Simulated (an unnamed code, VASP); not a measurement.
KCl in VASP and in the unnamed code

File INCAR:

```
SYSTEM = KCl
ALGO = Normal
EDIFF = 1E-6
ENCUT = 500
GGA = PE
GGA_COMPAT = .False.
ISIF = 2
ISMEAR = 0
LASPH = .True.
LCHARG = .False.
LREAL = .False.
LWAVE = .False.
NBANDS = 15
NELM = 120
PREC = Accurate
SIGMA = 0.02
```

Contents of KPOINTS:

```
k-points
0
Gamma
  6 6 6
  0 0 0
```

File POSCAR:

```
KCl
1.0
    0.0000000000      3.1890087349      3.1890087349
    3.1890087349      0.0000000000      3.1890087349
    3.1890087349      3.1890087349      0.0000000000
K Cl
1 1
Direct
    0.0000000000      0.0000000000      0.0000000000
    0.5000000000      0.5000000000      0.5000000000
```

Input for the unnamed code:

```yaml
crystal:
  lattice:
    - [0.0, 3.1890087349, 3.1890087349]
    - [3.1890087349, 0.0, 3.1890087349]
    - [3.1890087349, 3.1890087349, 0.0]
  atoms:
    - { symbol: K, position: [0.0, 0.0, 0.0] }
    - { symbol: Cl, position: [0.5, 0.5, 0.5] }
basis:
  ecutwfc: 420
kpoints:
  mp_grid: { grid: [6, 6, 6] }
hamiltonian:
  xc: pbe
scf:
  occupations: { method: gaussian, width: 0.02 }
output:
  forces: true
  stress: true
  eigenvalues: true
```

Alike in both runs: task single point; functional PBE; k mesh 6 × 6 × 6; occupations gaussian, width 0.02 eV; no spin polarisation.

|  | VASP | unnamed code |
| --- | --- | --- |
| version | VASP 6.6.1 | unnamed code |
| potentials or method | VASP PAW PBE potentials, release 64 (K_sv, Cl), cutoff 500 eV | scalar-relativistic, plane waves, PAW |
| valence electrons in the cell | 16 | 16 |

```tsv
	VASP	unnamed code	unnamed code less VASP
gap on the k mesh at the Fermi level (eV)	5.05	5.05	+0.002
least direct gap on the mesh (eV)	5.05	5.05	+0.002
pressure (GPa)	0.0	0.0	-0.01
```

How long it took:

|  | VASP | unnamed code |
| --- | --- | --- |
| wall time | not given | 0.52 s |
| run on | 1 core | 1 thread |
| processor | Intel Xeon 8259CL | not recorded |
| launch command | `mpirun -np 1 vasp_std > vasp.out` | `dft run input.yaml --threads 1 --pin off --max-ram 1331MiB --backend cpu --events-out ev --progress --plain --runs-dir out` |

Each run was timed once on a shared host, so it is rough. A run may also have computed things that aren't shown. The unnamed code was a development build. These times show the scale of the cost.
